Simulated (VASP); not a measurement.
# Al2In3 (P321) in VASP: single point with PBE

Aim: the single point of Al2In3 with PBE.

Everything below comes from runs of VASP 6.6.1. Logs are shortened: lines on timing, memory, paths and dates and some standing lists are left out, and cuts for length are marked.

## Step 1: The cell of the first run

It takes space group P321 (No. 150, trigonal). Conventional cell: a = 5.551 Å, b = 5.551 Å, c = 4.790 Å, α = 90.00°, β = 90.00°, γ = 120.00°. Within 4.0 Å of Al (site symmetry 3) lie 6 In at 3.04 Å and 3 Al at 3.20 Å. Within 4.0 Å of In (site symmetry 2) lie 4 Al at 3.04 Å and 6 In at 3.14 to 3.24 Å.

The cell was generated, and may not be a known phase.

## Step 2: Single point, PBE

INCAR

```
PREC = Accurate ; ENCUT = 500
EDIFF = 1E-6 ; ISMEAR = 0
SIGMA = 0.2 ; LREAL = False
LASPH = True ; NELM = 120
ALGO = Normal ; ISIF = 2
LWAVE = False ; LCHARG = True
GGA = PE ; LELF = True
LVHAR = True ; NBANDS = 30
GGA_COMPAT = False
```

KPOINTS

```
regular mesh
0
Gamma
  5 5 3
```

POSCAR

```
Al2In3
1.0
    5.5508090360      0.0000000000      0.0000000000
   -2.7754045180      4.8071416367      0.0000000000
    0.0000000000      0.0000000000      4.7904194092
Al In
2 3
Direct
    0.3333333333      0.6666666667      0.5006904395
    0.6666666667      0.3333333333      0.4993095605
    0.3263158406      0.3263158406      0.0000000000
    0.6736841594      0.0000000000      0.0000000000
    0.0000000000      0.6736841594      0.0000000000
```

Potentials or basis: VASP PAW PBE potentials, release 64 (Al, In_d).

Launch:

```console
cat potpaw_PBE.64/Al/POTCAR potpaw_PBE.64/In_d/POTCAR > POTCAR
mpirun -np 1 vasp_std > vasp.out
```

OUTCAR:

```text
PREC = Accurate
   ENCUT = 500
   EDIFF = 1E-6
   ISMEAR = 0
   LREAL = False
   LASPH = True
   NELM = 120
   ISIF = 2
   GGA = PE

 ion  position               nearest neighbor table
   1  0.333  0.667  0.501-   5 3.04   4 3.04   3 3.04   5 3.04   4 3.04   3 3.04   2 3.20   2 3.20
                             2 3.20
   2  0.667  0.333  0.499-   4 3.04   5 3.04   3 3.04   4 3.04   5 3.04   3 3.04   1 3.20   1 3.20
                             1 3.20
   3  0.326  0.326  0.000-   1 3.04   2 3.04   1 3.04   2 3.04   5 3.14   4 3.14   4 3.24   5 3.24
                             5 3.24   4 3.24
   4  0.674  0.000  0.000-   2 3.04   1 3.04   2 3.04   1 3.04   5 3.14   3 3.14   5 3.24   3 3.24
                             3 3.24   5 3.24
   5  0.000  0.674  0.000-   1 3.04   2 3.04   1 3.04   2 3.04   3 3.14   4 3.14   4 3.24   3 3.24
                             3 3.24   4 3.24

  LATTYP: Found a hexagonal cell.
 ALAT       =     5.5508090360
 C/A-ratio  =     0.8630128290

  Lattice vectors:

 A1 = (   5.5508090360,   0.0000000000,   0.0000000000)
 A2 = (  -2.7754045180,   4.8071416367,   0.0000000000)
 A3 = (   0.0000000000,   0.0000000000,   4.7904194092)

Analysis of symmetry for initial positions (statically):
=====================================================================
 Subroutine PRICEL returns:
 Original cell was already a primitive cell.

 Routine SETGRP: Setting up the symmetry group for a
 hexagonal supercell.

 Subroutine GETGRP returns: Found  6 space group operations
 (whereof  6 operations were pure point group operations)
 out of a pool of 24 trial point group operations.

The static configuration has the point symmetry D_3 .

Analysis of symmetry for dynamics (positions and initial velocities):
=====================================================================
 Subroutine PRICEL returns:
 Original cell was already a primitive cell.

 Routine SETGRP: Setting up the symmetry group for a
 hexagonal supercell.

 Subroutine GETGRP returns: Found  6 space group operations
 (whereof  6 operations were pure point group operations)
 out of a pool of 24 trial point group operations.

The dynamic configuration has the point symmetry D_3 .

 Subroutine INISYM returns: Found  6 space group operations
 (whereof  6 operations are pure point group operations),
 and found     1 'primitive' translations

----------------------------------------------------------------------------------------

                                     Primitive cell

  volume of cell :     127.8253

  direct lattice vectors                    reciprocal lattice vectors
     5.550809036  0.000000000  0.000000000     0.180153919  0.104011913  0.000000000
    -2.775404518  4.807141637  0.000000000     0.000000000  0.208023827  0.000000000
     0.000000000  0.000000000  4.790419409     0.000000000  0.000000000  0.208749989

  length of vectors
     5.550809036  5.550809036  4.790419409     0.208023827  0.208023827  0.208749989

  position of ions in fractional coordinates (direct lattice)
     0.333333333  0.666666667  0.500690439
     0.666666667  0.333333333  0.499309561
     0.326315841  0.326315841  0.000000000
     0.673684159  0.000000000  0.000000000
     1.000000000  0.673684159  0.000000000

  ion indices of the primitive-cell ions
   primitive index   ion index
                 1           1
                 2           2
                 3           3
                 4           4
                 5           5

----------------------------------------------------------------------------------------

 KPOINTS: regular mesh

Automatic generation of k-mesh.
 Grid dimensions read from file:
 generate k-points for:    5    5    3

 Generating k-lattice:

  Cartesian coordinates                     Fractional coordinates (reciprocal lattice)
     0.036030784  0.020802383  0.000000000     0.200000000 -0.000000000  0.000000000
     0.000000000  0.041604765  0.000000000     0.000000000  0.200000000  0.000000000
     0.000000000  0.000000000  0.069583330     0.000000000  0.000000000  0.333333333

  Length of vectors
     0.041604765  0.041604765  0.069583330

  Shift w.r.t. Gamma in fractional coordinates (k-lattice)
     0.000000000  0.000000000  0.000000000

 Subroutine IBZKPT returns following result:
 ===========================================

 Found     12 irreducible k-points:

 Following reciprocal coordinates:
            Coordinates               Weight
  0.000000  0.000000  0.000000      1.000000
  0.200000 -0.000000  0.000000      6.000000
  0.400000  0.000000  0.000000      6.000000
  0.200000  0.200000  0.000000      6.000000
  0.400000  0.200000  0.000000      6.000000
  0.000000  0.000000  0.333333      2.000000
  0.200000 -0.000000  0.333333      6.000000
  0.000000  0.200000  0.333333      6.000000
  0.400000  0.000000  0.333333      6.000000
  0.000000  0.400000  0.333333      6.000000
  0.200000  0.200000  0.333333     12.000000
  0.400000  0.200000  0.333333     12.000000
   k-points           NKPTS =     12   k-points in BZ     NKDIM =     12   number of bands    NBANDS=     30
   number of dos      NEDOS =    301   number of ions     NIONS =      5
   total plane-waves  NPLWV =  57600
   dimension x,y,z NGX =    40 NGY =   40 NGZ =   36
   dimension x,y,z NGXF=    80 NGYF=   80 NGZF=   72
   ions per type =               2   3
   NGX,Y,Z   is equivalent  to a cutoff of  11.98, 11.98, 12.49 a.u.
   NGXF,Y,Z  is equivalent  to a cutoff of  23.96, 23.96, 24.99 a.u.
 SYSTEM =  unknown system
   PREC   = accura    normal or accurate (medium, high low for compatibility)
   ISTART =      0    job   : 0-new  1-cont  2-samecut
   ICHARG =      2    charge: 1-file 2-atom 10-const
   ISPIN  =      1    spin polarized calculation?
   LNONCOLLINEAR =      F non collinear calculations
   LSORBIT =      F    spin-orbit coupling
   LASPH  =      T    aspherical Exc in radial PAW
   ENCUT  =  500.0 eV  36.75 Ry    6.06 a.u.  10.12 10.12  8.73*2*pi/ulx,y,z
   NELM   =    120;   NELMIN=  2; NELMDL= -5     # of ELM steps
   EDIFF  = 0.1E-05   stopping-criterion for ELM
   LREAL  =      F    real-space projection
[... 7 lines left out ...]
   TEBEG  =    0.0;   TEEND  =   0.0 temperature during run
   PSTRESS=    0.0 pullay stress
   NELECT =      45.0000    total number of electrons
   NUPDOWN=      -1.0000    fix difference up-down
   EMIN   =  10.00;   EMAX   =-10.00  energy-range for DOS
   EFERMI =   0.00;   METHOD = LEGACY
   ISMEAR =     0;   SIGMA  =   0.20  broadening in eV -4-tet -1-fermi 0-gaus
   EFERMI_NEDOS =   21; number of points for ismear=-14 and -15
   IALGO  =     38    algorithm
   IMIX   =      4    mixing-type and parameters
     AMIX     =   0.40;   BMIX     =  1.00
     AMIX_MAG =   1.60;   BMIX_MAG =  1.00
  volume/ion in A,a.u.               =      25.57       172.52
  Fermi-wavevector in a.u.,A,eV,Ry     =   1.155953  2.184434 18.180469  1.336227
  Thomas-Fermi vector in A             =   2.292577
   LORBIT       =      0    0 simple, 1 ext, 2 COOP (PROOUT), +10 PAW based schemes
   GGA     = PE    functional components
   LHFCALC =     F    Hartree Fock is set to
   AEXX    =    0.0000 exact exchange contribution
   IVDW    =     0    specifies the selected vdW correction
   LEPSILON=     F    determine dielectric tensor
   LRPA    =     F    only Hartree local field effects (RPA)
 non-spin polarized calculation
 Gauss-broadening in eV      SIGMA  =   0.20
  energy-cutoff  :      500.00
  volume of cell :      127.83
 maximum number of plane-waves:      3262
   NGX = 21   NGY = 21   NGZ = 17

 number of electron      45.0000015 magnetization

 Free energy of the ion-electron system (eV)
  ---------------------------------------------------
  ext. energy  EPLUGINS =         0.00000000
  ---------------------------------------------------
  free energy    TOTEN  =       -14.14275964 eV

  energy without entropy =      -14.10888612  energy(sigma->0) =      -14.12582288

 E-fermi :   6.1475     XC(G=0):  -9.5505

 val. band max:        6.1453306855   @ k =   0.0000   0.0000   0.3333
 cond. band min:       6.1607595328   @ k =   0.4000   0.0000   0.0000
 fundamental gap:      0.0154288474
 Fermi energy:         6.1475023565

 k-point     1 :       0.0000    0.0000    0.0000
  band No.  band energies     occupation
      1      -8.4463      2.00000
      2      -8.3695      2.00000
      3      -8.3695      2.00000
      4      -8.2997      2.00000
      5      -8.2882      2.00000
      6      -8.2856      2.00000
[... 22 lines left out ...]
     29       9.7505      0.00000
     30       9.8209      0.00000

 k-point     2 :       0.2000   -0.0000    0.0000
  band No.  band energies     occupation
      1      -8.4238      2.00000
      2      -8.4081      2.00000
      3      -8.3830      2.00000
      4      -8.3449      2.00000
      5      -8.3415      2.00000
      6      -8.3215      2.00000
[... 22 lines left out ...]
     29      10.3351      0.00000
     30      10.3830      0.00000

 k-point     3 :       0.4000    0.0000    0.0000
  band No.  band energies     occupation
      1      -8.5485      2.00000
      2      -8.4162      2.00000
      3      -8.4034      2.00000
      4      -8.3699      2.00000
      5      -8.3510      2.00000
      6      -8.2981      2.00000
[... 22 lines left out ...]
     29      10.3586      0.00000
     30      10.6354      0.00000

 k-point     4 :       0.2000    0.2000    0.0000
  band No.  band energies     occupation
      1      -8.4827      2.00000
      2      -8.4789      2.00000
      3      -8.4460      2.00000
      4      -8.3464      2.00000
      5      -8.3321      2.00000
      6      -8.3096      2.00000
[... 220 lines left out ...]
     29      10.8546      0.00000
     30      11.1893      0.00000

 k-point    11 :       0.2000    0.2000    0.3333
  band No.  band energies     occupation
      1      -8.4809      2.00000
      2      -8.4773      2.00000
      3      -8.4435      2.00000
      4      -8.3589      2.00000
      5      -8.3414      2.00000
      6      -8.2981      2.00000
[... 22 lines left out ...]
     29      10.8559      0.00000
     30      10.9073      0.00000

 k-point    12 :       0.4000    0.2000    0.3333
  band No.  band energies     occupation
      1      -8.5488      2.00000
      2      -8.4913      2.00000
      3      -8.4780      2.00000
      4      -8.3631      2.00000
      5      -8.3067      2.00000
      6      -8.2812      2.00000
[... 22 lines left out ...]
     29      11.0541      0.00000
     30      11.1121      0.00000

------------------------ aborting loop because EDIFF is reached ----------------------------------------

  FORCE on cell =-STRESS in cart. coord.  units (eV):
  Direction    XX          YY          ZZ          XY          YZ          ZX
  --------------------------------------------------------------------------------------
  -------------------------------------------------------------------------------------
  Total        0.5159055      0.5159055     -0.3436736      0.0000000      0.0000000      0.0000000
  in kB        6.4664218      6.4664218     -4.3076466      0.0000000      0.0000000      0.0000000
  external PRESSURE =       2.8750656 kB  Pullay stress =       0.0000000 kB

 VOLUME and BASIS-vectors are now :
 -----------------------------------------------------------------------------
  energy-cutoff  :      500.00
  volume of cell :      127.83
      direct lattice vectors                 reciprocal lattice vectors
     5.550809036  0.000000000  0.000000000     0.180153919  0.104011913  0.000000000
    -2.775404518  4.807141637  0.000000000     0.000000000  0.208023827  0.000000000
     0.000000000  0.000000000  4.790419409     0.000000000  0.000000000  0.208749989

 POSITION                                       TOTAL-FORCE (eV/Angst)
 -----------------------------------------------------------------------------------
     -0.00000      3.20476      2.39852         0.000000     -0.000000     -0.008328
      2.77540      1.60238      2.39190         0.000000      0.000000      0.008328
      0.90566      1.56865      0.00000        -0.003562     -0.006170      0.000000
      3.73949      0.00000      0.00000         0.007124      0.000000      0.000000
     -1.86975      3.23850      0.00000        -0.003562      0.006170      0.000000
 -----------------------------------------------------------------------------------
    total drift:                                0.000000      0.000000     -0.000000

  FREE ENERGIE OF THE ION-ELECTRON SYSTEM (eV)
  ---------------------------------------------------
  free  energy   TOTEN  =       -14.1427596400 eV

  energy  without entropy=      -14.1088861211  energy(sigma->0) =      -14.12582288
```

Wall time 41 s (1 thread of Intel Xeon (Emerald Rapids), shared host); peak memory 0.23 GiB.

Results:

```
Free energy            : -14.1428 eV
Pressure               : 0.3 GPa
Largest force          : 0.008 eV/Å
Band gap on the k mesh : zero (an odd number of electrons rules out a gap without spin polarisation)
```

Forces in eV/Å, atoms in the order of the input:
```
Al   0.000  0.000 -0.008
Al   0.000  0.000  0.008
In  -0.004 -0.006  0.000
In   0.007  0.000  0.000
In  -0.004  0.006  0.000
```

Levels at points of the mesh, in eV from the Fermi level:
```tsv
k point	band 19	band 20	band 21	band 22	band 23	band 24	band 25	band 26
(0.00, 0.00, 0.00)	-3.18	-2.73	-2.53	-1.44	-1.44	-0.23	2.87	3.30
```

Caveat: the k points lie up to 0.44 Å⁻¹ apart, too coarse for converged energies and pressures of a metal; spin-orbit coupling is left out, which moves the levels of the heavy elements.
